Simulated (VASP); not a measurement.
Input of a VASP 6.6.1 run:

File INCAR:

```
SYSTEM = AlB2As3
ALGO = Normal
EDIFF = 1E-7
ENCUT = 520
GGA = PE
ISIF = 2
ISMEAR = 0
LASPH = .TRUE.
LCHARG = .TRUE.
LELF = .TRUE.
LREAL = .FALSE.
LVHAR = .TRUE.
LWAVE = .FALSE.
NBANDS = 21
NELM = 80
PREC = Accurate
SIGMA = 0.1
```

The input KPOINTS:

```
k-points
0
G
  6 6 2
  0 0 0
```

The input POSCAR:

```
AlB2As3
1.0
    3.6625378400      0.0000000000      0.0000000000
   -1.8312689200      3.1718508100      0.0000000000
    0.0000000000      0.0000000000      9.0349815600
Al B As
1 2 3
Direct
    0.0000000000      0.0000000000      0.0000000000
    0.3333333300      0.6666666700      0.6686666600
    0.6666666700      0.3333333300      0.3313333400
    0.3333333300      0.6666666700      0.1657571800
    0.6666666700      0.3333333300      0.8342428200
    0.0000000000      0.0000000000      0.5000000000
```

Potentials or basis: VASP PAW PBE potentials, release 64 (Al, B, As).

Launch:

```bash
$ cat potpaw_PBE.64/Al/POTCAR potpaw_PBE.64/B/POTCAR potpaw_PBE.64/As/POTCAR > POTCAR
$ mpirun -np 1 vasp_std > vasp.out
```

(1) Predict the largest force.

(2) Estimate the band gap on the k mesh.

(3) What does it give for the pressure?

Results:

(1) 1.879 eV/Å.

(2) zero (bands 12 and 13 overlap by 1.63 eV).

(3) -11.4 GPa.

Caveat: the cell stands under tension; forces of over 1 eV/Å act on the atoms, so gaps and moduli don't describe the material at rest.

Time and hardware: the PBE single point behind this (6 atoms in its input) needed 75 s on one MPI rank of AMD EPYC 7571. The host was shared, so the time is rough.
